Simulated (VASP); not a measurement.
# BN (P6_3/mmc) in VASP: further runs

BN is run at these levels: r2SCAN; tasks: relaxation of cell and atoms.

All numbers are computed with VASP 6.6.1; they aren't measurements. Logs are shortened: lines on timing, memory, paths and dates and some standing lists are left out, and cuts for length are marked.

**1. The cell of the first run**

The structure is hexagonal, space group P6_3/mmc (No. 194). The conventional cell has a = 2.433 Å, b = 2.433 Å, c = 6.455 Å, α = 90.00°, β = 90.00°, γ = 120.00°. B (site symmetry -6m2) has 3 N at 1.40 Å within 1.9 Å. N (site symmetry -6m2) has 3 B at 1.40 Å within 1.9 Å.

**2. Relaxation of cell and atoms, r2SCAN, target pressure 4 GPa, at which the enthalpy is minimised**

File POSCAR:

```
BN
1.0
    2.4329707654      0.0000000000      0.0000000000
   -1.2164853827      2.1070144895      0.0000000000
    0.0000000000      0.0000000000      6.4549775169
B N
2 2
Direct
    0.3333333333      0.6666666667      0.2500000000
    0.6666666667      0.3333333333      0.7500000000
    0.3333333333      0.6666666667      0.7500000000
    0.6666666667      0.3333333333      0.2500000000
```

File INCAR.step1:

```
SYSTEM = BN
ALGO = Normal
EDIFF = 1E-4
ENCUT = 600
GGA = PE
ISMEAR = 0
LASPH = .True.
LCHARG = .False.
LREAL = .False.
LWAVE = .True.
NELM = 60
PREC = Accurate
SIGMA = 0.02
```

File INCAR.step2:

```
SYSTEM = BN
ALGO = Normal
EDIFF = 1E-7
EDIFFG = -0.008
ENCUT = 600
IBRION = 2
ISIF = 3
ISMEAR = 0
ISTART = 1
LASPH = .True.
LCHARG = .False.
LMIXTAU = .True.
LREAL = .False.
LWAVE = .False.
METAGGA = R2SCAN
NELM = 60
NSW = 70
PREC = Accurate
PSTRESS = 40.0
SIGMA = 0.02
```

File KPOINTS:

```
k-points
0
Gamma
  12 12 4
  0 0 0
```

Potentials or basis: VASP PAW PBE potentials, release 64 (B, N).

Launch:

```
$ cat potpaw_PBE.64/B/POTCAR potpaw_PBE.64/N/POTCAR > POTCAR
$ cp INCAR.step1 INCAR
$ mpirun -np 1 vasp_std > vasp.out
$ cp INCAR.step2 INCAR
$ mpirun -np 1 vasp_std > vasp.out
```

OUTCAR:

```text
SYSTEM = BN
   EDIFF = 1E-7
   EDIFFG = -0.008
   ENCUT = 600
   IBRION = 2
   ISIF = 3
   ISMEAR = 0
   ISTART = 1
   LASPH = .True.
   LREAL = .False.
   METAGGA = R2SCAN
   NELM = 60
   NSW = 70
   PREC = Accurate
   PSTRESS = 40.0

 ion  position               nearest neighbor table
   1  0.333  0.667  0.250-   4 1.40   4 1.40   4 1.40
   2  0.667  0.333  0.750-   3 1.40   3 1.40   3 1.40
   3  0.333  0.667  0.750-   2 1.40   2 1.40   2 1.40
   4  0.667  0.333  0.250-   1 1.40   1 1.40   1 1.40

  LATTYP: Found a hexagonal cell.
 ALAT       =     2.4329707654
 C/A-ratio  =     2.6531258035

  Lattice vectors:

 A1 = (   2.4329707654,   0.0000000000,   0.0000000000)
 A2 = (  -1.2164853827,   2.1070144895,   0.0000000000)
 A3 = (   0.0000000000,   0.0000000000,   6.4549775169)

Analysis of symmetry for initial positions (statically):
=====================================================================
 Subroutine PRICEL returns:
 Original cell was already a primitive cell.

 Routine SETGRP: Setting up the symmetry group for a
 hexagonal supercell.

 Subroutine GETGRP returns: Found 24 space group operations
 (whereof 12 operations were pure point group operations)
 out of a pool of 24 trial point group operations.

The static configuration has the point symmetry D_3d.
 The point group associated with its full space group is D_6h.

Analysis of symmetry for dynamics (positions and initial velocities):
=====================================================================
 Subroutine PRICEL returns:
 Original cell was already a primitive cell.

 Routine SETGRP: Setting up the symmetry group for a
 hexagonal supercell.

 Subroutine GETGRP returns: Found 24 space group operations
 (whereof 12 operations were pure point group operations)
 out of a pool of 24 trial point group operations.

The dynamic configuration has the point symmetry D_3d.
 The point group associated with its full space group is D_6h.

 Subroutine INISYM returns: Found 24 space group operations
 (whereof 12 operations are pure point group operations),
 and found     1 'primitive' translations

----------------------------------------------------------------------------------------

                                     Primitive cell

  volume of cell :      33.0902

  direct lattice vectors                    reciprocal lattice vectors
     2.432970765  0.000000000  0.000000000     0.411020146  0.237302592  0.000000000
    -1.216485383  2.107014490  0.000000000     0.000000000  0.474605184  0.000000000
     0.000000000  0.000000000  6.454977517     0.000000000  0.000000000  0.154919207

  length of vectors
     2.432970765  2.432970765  6.454977517     0.474605184  0.474605184  0.154919207

  position of ions in fractional coordinates (direct lattice)
     0.333333333  0.666666667  0.250000000
     0.666666667  0.333333333  0.750000000
     0.333333333  0.666666667  0.750000000
     0.666666667  0.333333333  0.250000000

  ion indices of the primitive-cell ions
   primitive index   ion index
                 1           1
                 2           2
                 3           3
                 4           4

----------------------------------------------------------------------------------------

 KPOINTS: k-points

Automatic generation of k-mesh.
 Grid dimensions read from file:
 generate k-points for:   12   12    4

 Generating k-lattice:

  Cartesian coordinates                     Fractional coordinates (reciprocal lattice)
     0.034251679  0.019775216  0.000000000     0.083333333  0.000000000  0.000000000
     0.000000000  0.039550432  0.000000000     0.000000000  0.083333333  0.000000000
     0.000000000  0.000000000  0.038729802     0.000000000  0.000000000  0.250000000

  Length of vectors
     0.039550432  0.039550432  0.038729802

  Shift w.r.t. Gamma in fractional coordinates (k-lattice)
     0.000000000  0.000000000  0.000000000

 Subroutine IBZKPT returns following result:
 ===========================================

 Found     57 irreducible k-points:

 Following reciprocal coordinates:
            Coordinates               Weight
  0.000000  0.000000  0.000000      1.000000
  0.083333  0.000000  0.000000      6.000000
  0.166667 -0.000000  0.000000      6.000000
  0.250000 -0.000000  0.000000      6.000000
  0.333333 -0.000000  0.000000      6.000000
  0.416667 -0.000000  0.000000      6.000000
[... 16 lines left out ...]
  0.250000 -0.000000  0.250000     12.000000
  0.333333 -0.000000  0.250000     12.000000
 [... further k-points ...]
   k-points           NKPTS =     57   k-points in BZ     NKDIM =     57   number of bands    NBANDS=     12
   number of dos      NEDOS =    301   number of ions     NIONS =      4
   total plane-waves  NPLWV =  21600
   dimension x,y,z NGX =    20 NGY =   20 NGZ =   54
   dimension x,y,z NGXF=    40 NGYF=   40 NGZF=  108
   ions per type =               2   2
   NGX,Y,Z   is equivalent  to a cutoff of  13.67, 13.67, 13.91 a.u.
   NGXF,Y,Z  is equivalent  to a cutoff of  27.33, 27.33, 27.82 a.u.
 SYSTEM =  BN
   PREC   = accura    normal or accurate (medium, high low for compatibility)
   ISTART =      1    job   : 0-new  1-cont  2-samecut
   ICHARG =      0    charge: 1-file 2-atom 10-const
   ISPIN  =      1    spin polarized calculation?
   LNONCOLLINEAR =      F non collinear calculations
   LSORBIT =      F    spin-orbit coupling
   LASPH  =      T    aspherical Exc in radial PAW
   ENCUT  =  600.0 eV  44.10 Ry    6.64 a.u.   4.86  4.86 12.89*2*pi/ulx,y,z
   NELM   =     60;   NELMIN=  2; NELMDL=  0     # of ELM steps
   EDIFF  = 0.1E-06   stopping-criterion for ELM
   LREAL  =      F    real-space projection
   EDIFFG = -.8E-02   stopping-criterion for IOM
   NSW    =     70    number of steps for IOM
   IBRION =      2    ionic relax: 0-MD 1-quasi-New 2-CG
   NFREE  =      1    steps in history (QN), initial steepest desc. (CG)
   ISIF   =      3    stress and relaxation
   ISYM   =      2    0-nonsym 1-usesym 2-fastsym
   POTIM  = 0.5000    time-step for ionic-motion
   TEBEG  =    0.0;   TEEND  =   0.0 temperature during run
   PSTRESS=   40.0 pullay stress
   NELECT =      16.0000    total number of electrons
   NUPDOWN=      -1.0000    fix difference up-down
   EMIN   =  10.00;   EMAX   =-10.00  energy-range for DOS
   EFERMI =   0.00;   METHOD = LEGACY
   ISMEAR =     0;   SIGMA  =   0.02  broadening in eV -4-tet -1-fermi 0-gaus
   EFERMI_NEDOS =   21; number of points for ismear=-14 and -15
   IALGO  =     38    algorithm
   IMIX   =      4    mixing-type and parameters
     AMIX     =   0.40;   BMIX     =  1.00
     AMIX_MAG =   1.60;   BMIX_MAG =  1.00
  volume/ion in A,a.u.               =       8.27        55.83
  Fermi-wavevector in a.u.,A,eV,Ry     =   1.284937  2.428179 22.464071  1.651063
  Thomas-Fermi vector in A             =   2.417101
   LORBIT       =      0    0 simple, 1 ext, 2 COOP (PROOUT), +10 PAW based schemes
   METAGGA = R2SCAN    functional components
   LHFCALC =     F    Hartree Fock is set to
   AEXX    =    0.0000 exact exchange contribution
   IVDW    =     0    specifies the selected vdW correction
   LEPSILON=     F    determine dielectric tensor
   LRPA    =     F    only Hartree local field effects (RPA)
 conjugate gradient relaxation of ions
 non-spin polarized calculation
 Gauss-broadening in eV      SIGMA  =   0.02
  energy-cutoff  :      600.00
  volume of cell :       33.09
 maximum number of plane-waves:      1127
 NGX is ok and might be reduce to    20

--------------------------------------- Ionic step        1  -------------------------------------------

 number of electron      15.9999999 magnetization

 Free energy of the ion-electron system (eV)
  ---------------------------------------------------
  ext. energy  EPLUGINS =         0.00000000
  ---------------------------------------------------
  free energy    TOTEN  =       -38.37762350 eV

  energy without entropy =      -38.37762350  energy(sigma->0) =      -38.37762350

------------------------ aborting loop because EDIFF is reached ----------------------------------------

  FORCE on cell =-STRESS in cart. coord.  units (eV):
  Direction    XX          YY          ZZ          XY          YZ          ZX
  --------------------------------------------------------------------------------------
  -------------------------------------------------------------------------------------
  Total        7.4908618      7.4908618      0.4160375     -0.0000000     -0.0000000      0.0000000
  in kB      362.6963802    362.6963802     20.1439158     -0.0000000     -0.0000000      0.0000000
  external PRESSURE =     208.5122254 kB  Pullay stress =      40.0000000 kB
[... 103 lines left out ...]
  energy  without entropy=      -38.5828192694  energy(sigma->0) =      -38.58281927

  enthalpy is  TOTEN    =       -37.7137396147 eV   P V=        0.8690796547

[... ionic steps 4 to 9 ...]

--------------------------------------- Ionic step       10  -------------------------------------------

 number of electron      15.9999999 magnetization

------------------------ aborting loop because EDIFF is reached ----------------------------------------
[... 75 lines left out ...]
--------------------------------------- Ionic step       12  -------------------------------------------

 number of electron      16.0000000 magnetization

 Free energy of the ion-electron system (eV)
  ---------------------------------------------------
  ext. energy  EPLUGINS =         0.00000000
  ---------------------------------------------------
  free energy    TOTEN  =       -38.55771331 eV

  energy without entropy =      -38.55771331  energy(sigma->0) =      -38.55771331

 E-fermi :   2.7877     XC(G=0): -11.2218

 val. band max:        2.7023056434   @ k =   0.3333   0.2500   0.0000
 cond. band min:       7.4650394751   @ k =   0.5000  -0.0000   0.0000
 fundamental gap:      4.7627338317
 Fermi energy:         2.7876564664

 k-point     1 :       0.0000    0.0000    0.0000
  band No.  band energies     occupation
      1     -16.3160      2.00000
      2     -15.8389      2.00000
      3      -4.1205      2.00000
      4      -1.1410      2.00000
      5       1.2891      2.00000
      6       1.2891      2.00000
      7       1.3635      2.00000
      8       1.3635      2.00000
      9       8.8528      0.00000
     10      14.6940      0.00000
     11      14.9808      0.00000
     12      14.9808      0.00000
[... 331 lines left out ...]
 k-point    24 :       0.3333   -0.0000    0.2500
  band No.  band energies     occupation
      1     -14.1680      2.00000
      2     -13.9221      2.00000
      3      -4.5909      2.00000
      4      -4.4804      2.00000
      5      -1.0864      2.00000
      6      -1.0031      2.00000
      7      -0.8413      2.00000
      8       0.8712      2.00000
      9      10.1303      0.00000
     10      11.0795      0.00000
     11      12.7076      0.00000
     12      13.6849      0.00000

 [... further k-points ...]

------------------------ aborting loop because EDIFF is reached ----------------------------------------

  FORCE on cell =-STRESS in cart. coord.  units (eV):
  Direction    XX          YY          ZZ          XY          YZ          ZX
  --------------------------------------------------------------------------------------
  -------------------------------------------------------------------------------------
  Total        0.8366467      0.8366467      0.8359928      0.0000000     -0.0000000      0.0000000
  in kB       40.0875196     40.0875196     40.0561881      0.0000000     -0.0000000      0.0000000
  external PRESSURE =       0.0770758 kB  Pullay stress =      40.0000000 kB
[... 23 lines left out ...]
  energy  without entropy=      -38.5577133138  energy(sigma->0) =      -38.55771331

  enthalpy is  TOTEN    =       -37.7228931715 eV   P V=        0.8348201423

 reached required accuracy - stopping structural energy minimisation
```

It took 18 min on 1 thread of Intel Xeon 6975P-C (Granite Rapids), shared host; peak memory 0.17 GiB.

Results:

| Property | Result |
| --- | --- |
| Free energy | -38.5577 eV |
| Relaxed volume | 8.36 Å³/atom |
| Relaxed cell | a = 2.494 Å, b = 2.494 Å, c = 6.205 Å, α = 90.00°, β = 90.00°, γ = 120.00° |
| Space group after relaxing (to 0.1 Å) | P6_3/mmc (No. 194) |
| Energy change on relaxing (the run minimises the enthalpy) | -45.0 meV/atom |
| Ionic steps | 12 |
| Pressure after relaxing | 4.0 GPa |
| Band gap on the k mesh | 4.76 eV (least direct gap 5.11 eV) |

The path:
| step | energy change (eV) | largest force (eV/Å) | pressure (GPa) | volume (Å³) |
| --- | --- | --- | --- | --- |
| 1 | 0.0000 | 0.0000 | 24.85 | 33.09 |
| 2 | 0.3486 | 0.0000 | -29.57 | 38.43 |
| 3 | -0.2052 | 0.0000 | 2.26 | 34.81 |
| 4 | -0.2036 | 0.0000 | 3.21 | 34.73 |
| 5 | -0.2027 | 0.0000 | 3.60 | 34.70 |
| 6 | -0.2007 | 0.0000 | 3.66 | 34.54 |
| 7 | -0.1935 | 0.0000 | 3.88 | 34.08 |
| 8 | -0.1723 | 0.0000 | 4.45 | 33.15 |
| 9 | -0.1802 | 0.0000 | 4.25 | 33.44 |
| 10 | -0.1795 | 0.0000 | 4.27 | 33.42 |
| 11 | -0.1823 | 0.0000 | 2.57 | 33.56 |
| 12 | -0.1801 | 0.0000 | 4.01 | 33.44 |

Final structure:
```
B N
1.0
     2.49446    0.00000    0.00000
    -1.24723    2.16026    0.00000
     0.00000    0.00000    6.20526
B N
2 2
Cartesian
  0.0000 1.4402 1.5513
  1.2472 0.7201 4.6539
  0.0000 1.4402 4.6539
  1.2472 0.7201 1.5513
```

Levels at points of the mesh, in eV from the valence-band top:
| k point | band 5 | band 6 | band 7 | band 8 | band 9 | band 10 | band 11 | band 12 |
| --- | --- | --- | --- | --- | --- | --- | --- | --- |
| (0.00, 0.00, 0.00) | -1.41 | -1.41 | -1.34 | -1.34 | 6.15 | 11.99 | 12.28 | 12.28 |
| (0.50, 0.00, 0.00) | -4.39 | -4.27 | -1.77 | -0.35 | 4.76 | 6.66 | 10.36 | 10.64 |
| (0.00, 0.00, 0.50) | -1.38 | -1.38 | -1.38 | -1.38 | 9.05 | 9.05 | 12.39 | 12.39 |
| (0.50, 0.00, 0.50) | -4.33 | -4.33 | -1.00 | -1.00 | 5.30 | 5.30 | 10.74 | 10.74 |

Caveat: the cell is relaxed towards a set pressure, so the run minimises the enthalpy, not the energy; the PAW data sets were made with another functional, which shifts forces and pressure a little.

**3. Relaxation of cell and atoms, r2SCAN, target pressure 50 GPa, at which the enthalpy is minimised**

This run uses another cell than the first one, of 6.39 Å³/atom.

File POSCAR:

```
BN
1.0
    2.3974201302      0.0000000000      0.0000000000
   -1.1987100651      2.0762267363      0.0000000000
    0.0000000000      0.0000000000      5.1379290987
B N
2 2
Direct
    0.3333333333      0.6666666667      0.2500000000
    0.6666666667      0.3333333333      0.7500000000
    0.3333333333      0.6666666667      0.7500000000
    0.6666666667      0.3333333333      0.2500000000
```

File INCAR.step1:

```
ALGO     = Normal         # electronic algorithm
EDIFF    = 1E-4           # SCF threshold, eV
ENCUT    = 600            # plane-wave cutoff, eV
GGA      = PE             # functional
ISMEAR   = 0              # smearing method
LASPH    = T              # aspherical terms in the spheres
LCHARG   = F              # write CHGCAR
LREAL    = F              # projectors in reciprocal space
LWAVE    = T              # write WAVECAR
NELM     = 100            # most SCF steps
PREC     = Accurate       # precision mode
SIGMA    = 0.02           # smearing width, eV
```

File INCAR.step2:

```
ALGO     = Normal         # electronic algorithm
EDIFF    = 1E-7           # SCF threshold, eV
EDIFFG   = -0.008         # ionic threshold
ENCUT    = 600            # plane-wave cutoff, eV
IBRION   = 2              # ionic algorithm
ISIF     = 3              # what is computed and relaxed
ISMEAR   = 0              # smearing method
ISTART   = 1            
LASPH    = T              # aspherical terms in the spheres
LCHARG   = F              # write CHGCAR
LMIXTAU  = T            
LREAL    = F              # projectors in reciprocal space
LWAVE    = F              # write WAVECAR
METAGGA  = R2SCAN         # meta-GGA
NELM     = 100            # most SCF steps
NSW      = 70             # ionic steps
PREC     = Accurate       # precision mode
PSTRESS  = 500.0        
SIGMA    = 0.02           # smearing width, eV
```

File KPOINTS:

```
k-points
0
Gamma
  12 12 6
```

Potentials or basis: VASP PAW PBE potentials, release 64 (B, N).

Launch:

```
$ cat potpaw_PBE.64/B/POTCAR potpaw_PBE.64/N/POTCAR > POTCAR
$ cp INCAR.step1 INCAR
$ mpirun -np 1 vasp_std > vasp.out
$ cp INCAR.step2 INCAR
$ mpirun -np 1 vasp_std > vasp.out
```

Wall time 11 min (1 thread of Intel Xeon 6975P-C (Granite Rapids), shared host); peak memory 0.16 GiB.

Results (log left out):

- Free energy: -37.4393 eV
- Relaxed volume: 6.19 Å³/atom
- Relaxed cell: a = 2.438 Å, b = 2.438 Å, c = 4.811 Å, α = 90.00°, β = 90.00°, γ = 120.00°
- Space group after relaxing (to 0.1 Å): P6_3/mmc (No. 194)
- Energy change on relaxing (the run minimises the enthalpy): +25.0 meV/atom
- Ionic steps: 8
- Pressure after relaxing: 50.0 GPa
- Band gap on the k mesh: 4.47 eV (least direct gap 5.28 eV)

The path:
| step | energy change (eV) | largest force (eV/Å) | pressure (GPa) | volume (Å³) |
| --- | --- | --- | --- | --- |
| 1 | 0.0000 | 0.0000 | 61.57 | 25.57 |
| 2 | -0.3546 | 0.0000 | 10.15 | 27.27 |
| 3 | -0.2701 | 0.0000 | 40.82 | 26.18 |
| 4 | -0.0616 | 0.0000 | 45.58 | 25.32 |
| 5 | 0.0704 | 0.0000 | 48.56 | 24.86 |
| 6 | 0.0907 | 0.0000 | 49.02 | 24.80 |
| 7 | 0.1214 | 0.0000 | 52.27 | 24.70 |
| 8 | 0.0999 | 0.0000 | 50.04 | 24.77 |

Final structure:
```
CELL_PARAMETERS angstrom
2.43822 0.00000 0.00000
-1.21911 2.11156 0.00000
0.00000 0.00000 4.81094
ATOMIC_POSITIONS crystal
B 0.33333 0.66667 0.25000
B 0.66667 0.33333 0.75000
N 0.33333 0.66667 0.75000
N 0.66667 0.33333 0.25000
```

Levels at points of the mesh, in eV from the valence-band top:
| k point | band 6 | band 7 | band 8 | band 9 | band 10 | band 11 |
| --- | --- | --- | --- | --- | --- | --- |
| (0.00, 0.00, 0.00) | -1.73 | -1.66 | -1.66 | 9.58 | 11.66 | 11.66 |
| (0.50, 0.00, 0.00) | -4.71 | -4.14 | -0.88 | 5.25 | 8.99 | 9.81 |
| (0.00, 0.00, 0.50) | -1.94 | -1.94 | -1.94 | 12.17 | 12.17 | 12.17 |
| (0.50, 0.00, 0.50) | -5.13 | -1.61 | -1.61 | 5.12 | 5.12 | 10.90 |

Caveat: the cell is relaxed towards a set pressure, so the run minimises the enthalpy, not the energy; the PAW data sets were made with another functional, which shifts forces and pressure a little.
